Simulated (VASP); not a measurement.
# Hf2S (P1) in VASP: notebook

Runs on Hf2S. Level: PBEsol. Tasks: single point, relaxation of cell and atoms.

Everything below comes from runs of VASP 6.6.1. Logs are shortened: lines on timing, memory, paths and dates and some standing lists are left out, and cuts for length are marked.

### Step 1. The cell of the first run

The typed cell holds 6 atoms: a = 3.436 Å, b = 3.394 Å, c = 11.775 Å, α = 91.09°, β = 89.83°, γ = 121.41°.

### Step 2. Single point, PBEsol

The input, INCAR:

```
PREC = Accurate ; ENCUT = 520
EDIFF = 1E-6 ; ISMEAR = 0
SIGMA = 0.1 ; LREAL = F
LASPH = T ; NELM = 100
ALGO = Normal ; ISIF = 2
LWAVE = F ; LCHARG = F
GGA = PS ; NBANDS = 35
```

The input, KPOINTS:

```
regular mesh
0
Gamma
  8 8 2
```

The input, POSCAR:

```
Hf2S
1.0
    3.4363369330     -0.0295454132      0.0047996584
   -1.7437555449      2.9111112440     -0.0324451211
    0.0166671570     -0.1204750172     11.7742048565
Hf S
4 2
Direct
    0.6680408400      0.3663716988      0.9160993444
    0.3010096856      0.6583517534      0.3936002632
    0.6361825309      0.3260735861      0.5951790886
    0.3706958420      0.6491595811      0.1036139297
    0.0591749787      0.0764440588      0.7478606732
    0.0184483519      0.0445396279      0.2424355341
```

Potentials or basis: VASP PAW PBE potentials, release 64 (Hf_pv, S).

Run with:

```
cat potpaw_PBE.64/Hf_pv/POTCAR potpaw_PBE.64/S/POTCAR > POTCAR
mpirun -np 1 vasp_std > vasp.out
```

OUTCAR:

```text
PREC = Accurate
   ENCUT = 520
   EDIFF = 1E-6
   ISMEAR = 0
   LREAL = F
   LASPH = T
   NELM = 100
   ISIF = 2
   GGA = PS

 ion  position               nearest neighbor table
   1  0.668  0.366  0.916-   5 2.66   4 2.79   5 2.83   5 2.89   4 3.03   4 3.07   3 3.78
   2  0.301  0.658  0.394-   6 2.49   6 2.69   6 2.77   3 3.03   3 3.08   3 3.12   4 3.42
   3  0.636  0.326  0.595-   5 2.48   5 2.72   5 2.79   2 3.03   2 3.08   2 3.12   1 3.78
   4  0.371  0.649  0.104-   6 2.42   6 2.50   6 2.75   1 2.79   1 3.03   1 3.07   2 3.42
   5  0.059  0.076  0.748-   3 2.48   1 2.66   3 2.72   3 2.79   1 2.83   1 2.89
   6  0.018  0.045  0.242-   4 2.42   2 2.49   4 2.50   2 2.69   4 2.75   2 2.77

  LATTYP: Found a triclinic cell.
 ALAT       =     3.3420080287
 B/A-ratio  =     1.7560070741
 C/A-ratio  =     3.5232808815
 COS(alpha) =     0.0076279480
 COS(beta)  =     0.0163767099
 COS(gamma) =     0.8616803347

  Lattice vectors:

 A1 = (   1.6925813881,   2.8815658308,  -0.0276454627)
 A2 = (   5.1289183211,   2.8520204176,  -0.0228458043)
 A3 = (  -0.0166671570,   0.1204750172, -11.7742048565)

Analysis of symmetry for initial positions (statically):
=====================================================================
 Subroutine PRICEL returns:
 Original cell was already a primitive cell.

 Routine SETGRP: Setting up the symmetry group for a
 triclinic supercell.

 Subroutine GETGRP returns: Found  1 space group operations
 (whereof  1 operations were pure point group operations)
 out of a pool of  2 trial point group operations.

The static configuration has the point symmetry C_1 .

Analysis of symmetry for dynamics (positions and initial velocities):
=====================================================================
 Subroutine PRICEL returns:
 Original cell was already a primitive cell.

 Routine SETGRP: Setting up the symmetry group for a
 triclinic supercell.

 Subroutine GETGRP returns: Found  1 space group operations
 (whereof  1 operations were pure point group operations)
 out of a pool of  2 trial point group operations.

The dynamic configuration has the point symmetry C_1 .

 Subroutine INISYM returns: Found  1 space group operations
 (whereof  1 operations are pure point group operations),
 and found     1 'primitive' translations

----------------------------------------------------------------------------------------

[... 98 lines left out ...]
   ENCUT  =  520.0 eV  38.22 Ry    6.18 a.u.   6.39  6.31 21.89*2*pi/ulx,y,z
   NELM   =    100;   NELMIN=  2; NELMDL= -5     # of ELM steps
   EDIFF  = 0.1E-05   stopping-criterion for ELM
   LREAL  =      F    real-space projection
   EDIFFG = 0.1E-04   stopping-criterion for IOM
   NSW    =      0    number of steps for IOM
   IBRION =     -1    ionic relax: 0-MD 1-quasi-New 2-CG
   NFREE  =      0    steps in history (QN), initial steepest desc. (CG)
   ISIF   =      2    stress and relaxation
   ISYM   =      2    0-nonsym 1-usesym 2-fastsym
   POTIM  = 0.5000    time-step for ionic-motion
   TEBEG  =    0.0;   TEEND  =   0.0 temperature during run
   PSTRESS=    0.0 pullay stress
   NELECT =      52.0000    total number of electrons
   NUPDOWN=      -1.0000    fix difference up-down
   EMIN   =  10.00;   EMAX   =-10.00  energy-range for DOS
   EFERMI =   0.00;   METHOD = LEGACY
   ISMEAR =     0;   SIGMA  =   0.10  broadening in eV -4-tet -1-fermi 0-gaus
   EFERMI_NEDOS =   21; number of points for ismear=-14 and -15
   IALGO  =     38    algorithm
   IMIX   =      4    mixing-type and parameters
     AMIX     =   0.40;   BMIX     =  1.00
     AMIX_MAG =   1.60;   BMIX_MAG =  1.00
  volume/ion in A,a.u.               =      19.53       131.78
  Fermi-wavevector in a.u.,A,eV,Ry     =   1.248754  2.359804 21.216754  1.559387
  Thomas-Fermi vector in A             =   2.382826
   LORBIT       =      0    0 simple, 1 ext, 2 COOP (PROOUT), +10 PAW based schemes
   GGA     = PS    functional components
   LHFCALC =     F    Hartree Fock is set to
   AEXX    =    0.0000 exact exchange contribution
   IVDW    =     0    specifies the selected vdW correction
   LEPSILON=     F    determine dielectric tensor
   LRPA    =     F    only Hartree local field effects (RPA)
 non-spin polarized calculation
 Gauss-broadening in eV      SIGMA  =   0.10
  energy-cutoff  :      520.00
  volume of cell :      117.16
 maximum number of plane-waves:      3178
 NGX is ok and might be reduce to    28
   NGX = 13   NGY = 13   NGZ = 43

 number of electron      51.9999998 magnetization

 Free energy of the ion-electron system (eV)
  ---------------------------------------------------
  ext. energy  EPLUGINS =         0.00000000
  ---------------------------------------------------
  free energy    TOTEN  =       -56.59336293 eV

  energy without entropy =      -56.57838685  energy(sigma->0) =      -56.58587489

 E-fermi :   6.1369     XC(G=0): -11.4296

 val. band max:        6.1115030672   @ k =   0.2500   0.3750   0.0000
 cond. band min:       6.1417825660   @ k =  -0.2500   0.2500  -0.0000
 fundamental gap:      0.0302794988
 Fermi energy:         6.1368876777

 k-point     1 :       0.0000    0.0000    0.0000
  band No.  band energies     occupation
      1     -25.1641      2.00000
      2     -25.0706      2.00000
      3     -24.6854      2.00000
      4     -24.6592      2.00000
      5     -24.6455      2.00000
      6     -24.6329      2.00000
[... 901 lines left out ...]
     34       9.8762      0.00000
     35      10.1055      0.00000

 [... further k-points ...]
[... 5 lines left out ...]
  --------------------------------------------------------------------------------------
  -------------------------------------------------------------------------------------
  Total       -3.8953976     -1.1691684     -0.0022076      1.1273136      1.0333801     -1.0879530
  in kB      -53.2678984    -15.9878789     -0.0301883     15.4155319     14.1310319    -14.8772928
  external PRESSURE =     -23.0953219 kB  Pullay stress =       0.0000000 kB

 VOLUME and BASIS-vectors are now :
 -----------------------------------------------------------------------------
  energy-cutoff  :      520.00
  volume of cell :      117.16
      direct lattice vectors                 reciprocal lattice vectors
     3.436336933 -0.029545413  0.004799658     0.292512245  0.175230194  0.001378905
    -1.743755545  2.911111244 -0.032445121     0.002964165  0.345326304  0.003529222
     0.016667157 -0.120475017 11.774204857    -0.000111072  0.000880154  0.084940588

 POSITION                                       TOTAL-FORCE (eV/Angst)
 -----------------------------------------------------------------------------------
      1.67202      0.93644     10.77766         0.907726     -0.181981     -2.322597
     -0.10707      1.86022      4.61441         0.277135      0.614018      0.336333
      1.62746      0.85874      7.00023         0.659833      0.815885      0.187035
      0.14359      1.86634      1.20069        -1.271716      1.285154     -0.055960
      0.08251      0.13069      8.80327        -0.971467     -0.897661      0.699022
     -0.01023      0.09991      2.85313         0.398489     -1.635415      1.156167
 -----------------------------------------------------------------------------------
    total drift:                                0.000178      0.000106     -0.000242

  FREE ENERGIE OF THE ION-ELECTRON SYSTEM (eV)
  ---------------------------------------------------
  free  energy   TOTEN  =       -56.5933629274 eV

  energy  without entropy=      -56.5783868455  energy(sigma->0) =      -56.58587489
```

OSZICAR:

```text
N       E                     dE             d eps       ncg     rms          rms(c)
DAV:   1     0.238193600933E+03    0.23819E+03   -0.27928E+04  4800   0.141E+03
DAV:   2    -0.412252299949E+02   -0.27942E+03   -0.26894E+03  5632   0.343E+02
DAV:   3    -0.586750288709E+02   -0.17450E+02   -0.17120E+02  6295   0.570E+01
DAV:   4    -0.590244688308E+02   -0.34944E+00   -0.34778E+00  5952   0.893E+00
DAV:   5    -0.590314666952E+02   -0.69979E-02   -0.69870E-02  6114   0.115E+00    0.997E+01
DAV:   6    -0.570791736816E+02    0.19523E+01   -0.33773E+00  5775   0.851E+00    0.588E+01
DAV:   7    -0.567375502811E+02    0.34162E+00   -0.39801E+00  5682   0.884E+00    0.572E+00
DAV:   8    -0.566495884894E+02    0.87962E-01   -0.14662E+00  6368   0.561E+00    0.374E+00
DAV:   9    -0.565958881885E+02    0.53700E-01   -0.40912E-01  6232   0.290E+00    0.127E+00
DAV:  10    -0.565940841746E+02    0.18040E-02   -0.62730E-02  6016   0.128E+00    0.698E-01
DAV:  11    -0.565934257242E+02    0.65845E-03   -0.87320E-03  5928   0.451E-01    0.306E-01
DAV:  12    -0.565933927466E+02    0.32978E-04   -0.13798E-03  6008   0.182E-01    0.116E-01
DAV:  13    -0.565933712287E+02    0.21518E-04   -0.38642E-04  6064   0.932E-02    0.792E-02
DAV:  14    -0.565933644034E+02    0.68253E-05   -0.73246E-05  5941   0.439E-02    0.456E-02
DAV:  15    -0.565933631162E+02    0.12872E-05   -0.10113E-05  5952   0.159E-02    0.222E-02
DAV:  16    -0.565933629274E+02    0.18877E-06   -0.22501E-06  3344   0.829E-03
   1 F= -.56593363E+02 E0= -.56585875E+02  d E =-.149761E-01
```

Wall time 4 min (1 thread of AMD EPYC 9R45 (Zen 5), shared host); peak memory 0.35 GiB.

Results:

- Free energy: -56.5934 eV
- Pressure: -2.3 GPa
- Largest force: 2.500 eV/Å
- Band gap on the k mesh: zero (bands 26 and 27 overlap by 0.66 eV)

Forces in eV/Å, atoms in the order of the input:
```
Hf   0.908 -0.182 -2.323
Hf   0.277  0.614  0.336
Hf   0.660  0.816  0.187
Hf  -1.272  1.285 -0.056
S   -0.971 -0.898  0.699
S    0.398 -1.635  1.156
```

Caveat: the PAW data sets were made with another functional, which shifts forces and pressure a little; spin-orbit coupling is left out, which moves the levels of the heavy elements.

### Step 3. Relaxation of cell and atoms, PBEsol

This run uses another cell than the first one, of 19.26 Å³/atom.

The input, INCAR:

```
SYSTEM = Hf2S
ALGO = Normal
EDIFF = 1E-6
EDIFFG = -0.005
ENCUT = 600
GGA = PS
IBRION = 2
ISIF = 3
ISMEAR = 0
LASPH = .True.
LCHARG = .False.
LREAL = .False.
LWAVE = .False.
NELM = 100
NSW = 100
PREC = Accurate
SIGMA = 0.1
```

The input, KPOINTS:

```
k-points
0
Gamma
  6 6 2
  0 0 0
```

The input, POSCAR:

```
Hf2S
1.0
    3.3742737662      0.0000000000      0.0000000000
   -1.6871368831      2.9222068008      0.0000000000
    0.0000000000      0.0000000000     11.7174070300
Hf S
4 2
Direct
    0.6778988706      0.3414937414      0.8998521734
    0.2751083460      0.6651409164      0.3939319152
    0.7586061123      0.3895197750      0.5909444488
    0.3187982843      0.6711562990      0.1024850446
   -0.1487416896     -0.1593158223      0.7488287696
   -0.0162067437     -0.0583366406      0.2641724761
```

Potentials or basis: VASP PAW PBE potentials, release 64 (Hf_pv, S).

Run with:

```
cat potpaw_PBE.64/Hf_pv/POTCAR potpaw_PBE.64/S/POTCAR > POTCAR
mpirun -np 1 vasp_std > vasp.out
```

Wall time 33 min (1 thread of AMD EPYC 9R45 (Zen 5), shared host); peak memory 0.34 GiB.

Results (log left out):

- Free energy: -57.4821 eV
- Relaxed volume: 18.79 Å³/atom
- Relaxed cell: a = 3.347 Å, b = 3.346 Å, c = 11.626 Å, α = 90.00°, β = 90.00°, γ = 120.01°
- Space group after relaxing (to 0.1 Å): P6_3/mmc (No. 194)
- Energy gained by relaxing: 355.1 meV/atom
- Ionic steps: 33
- Pressure after relaxing: 0.0 GPa
- Largest force after relaxing: 0.004 eV/Å
- Band gap on the k mesh: zero (bands 26 and 27 overlap by 1.04 eV)

Forces in eV/Å, atoms in the order of the input:
```
Hf  -0.003  0.000  0.002
Hf   0.000  0.001 -0.002
Hf  -0.002  0.000 -0.001
Hf  -0.001  0.003 -0.001
S    0.003 -0.003  0.000
S    0.003  0.000  0.002
```

Step by step:
```csv
step,energy change (eV),largest force (eV/Å),pressure (GPa),volume (Å³)
1,0.0000,4.4462,4.11,115.54
2,-0.9913,1.3037,-9.84,123.79
3,-1.0938,1.5122,-7.24,121.27
4,-1.5624,1.3293,5.95,109.13
5,-1.5800,1.3206,3.50,110.86
6,-1.8719,1.1652,1.61,111.89
7,-1.9099,1.1440,1.01,112.37
8,-2.0466,0.5962,-2.14,114.62
9,-2.0496,0.5462,-2.58,114.98
10,-2.0705,0.4226,2.92,110.82
11,-2.0893,0.3972,0.58,112.47
12,-2.1130,0.2741,0.18,112.68
13,-2.1164,0.2353,0.00,112.79
14,-2.1240,0.1221,-0.09,112.84
15,-2.1267,0.1073,-0.18,112.90
16,-2.1283,0.0747,0.38,112.48
17,-2.1284,0.0765,0.35,112.51
18,-2.1291,0.0637,-0.27,112.98
19,-2.1292,0.0542,-0.10,112.85
20,-2.1298,0.0395,-0.02,112.79
21,-2.1299,0.0369,0.03,112.75
22,-2.1302,0.0290,-0.02,112.79
23,-2.1302,0.0377,-0.07,112.82
24,-2.1304,0.0285,0.09,112.70
25,-2.1304,0.0287,0.09,112.71
26,-2.1305,0.0130,-0.09,112.84
27,-2.1305,0.0148,-0.05,112.81
28,-2.1305,0.0093,0.03,112.75
29,-2.1305,0.0090,0.04,112.75
30,-2.1305,0.0051,-0.03,112.79
31,-2.1305,0.0053,-0.03,112.78
32,-2.1305,0.0057,-0.02,112.78
33,-2.1305,0.0044,0.02,112.75
```

Final structure:
```cif
data_structure
_symmetry_space_group_name_H-M 'P 1'
_symmetry_Int_Tables_number 1
_cell_length_a 3.3468
_cell_length_b 3.3463
_cell_length_c 11.6258
_cell_angle_alpha 89.998
_cell_angle_beta 90.001
_cell_angle_gamma 120.006
_cell_volume 112.75
loop_
_atom_site_label
_atom_site_type_symbol
_atom_site_fract_x
_atom_site_fract_y
_atom_site_fract_z
_atom_site_occupancy
Hf1 Hf 0.64441 0.30842 0.89840 1
Hf2 Hf 0.31081 0.64146 0.39842 1
Hf3 Hf 0.64438 0.30842 0.60168 1
Hf4 Hf 0.31080 0.64138 0.10166 1
S1 S 0.97770 0.97527 0.75004 1
S2 S 0.97736 0.97471 0.25002 1
```

Levels at points of the mesh, in eV from the Fermi level:
```csv
k point,band 22,band 23,band 24,band 25,band 26,band 27,band 28,band 29,band 30,band 31
"(0.00, 0.00, 0.00)",-3.03,-1.45,-0.12,0.05,0.51,0.52,0.60,0.60,0.87,0.88
"(0.50, 0.00, 0.00)",-2.39,-1.69,-1.25,-1.14,-0.66,-0.52,0.95,1.06,2.70,3.37
"(0.00, 0.50, 0.00)",-2.38,-1.69,-1.25,-1.14,-0.66,-0.52,0.95,1.06,2.70,3.37
"(0.50, 0.50, 0.00)",-2.39,-1.69,-1.25,-1.14,-0.66,-0.52,0.95,1.06,2.70,3.37
"(0.00, 0.00, 0.50)",-3.41,-1.11,-1.11,0.44,0.44,0.45,0.45,1.49,1.49,1.66
"(0.50, 0.00, 0.50)",-2.33,-1.71,-1.71,-0.92,-0.92,0.35,0.35,1.53,1.53,4.03
"(0.00, 0.50, 0.50)",-2.33,-1.71,-1.71,-0.92,-0.92,0.35,0.35,1.52,1.52,4.03
"(0.50, 0.50, 0.50)",-2.33,-1.71,-1.71,-0.92,-0.92,0.35,0.35,1.53,1.53,4.03
```

Caveat: the PAW data sets were made with another functional, which shifts forces and pressure a little; spin-orbit coupling is left out, which moves the levels of the heavy elements.
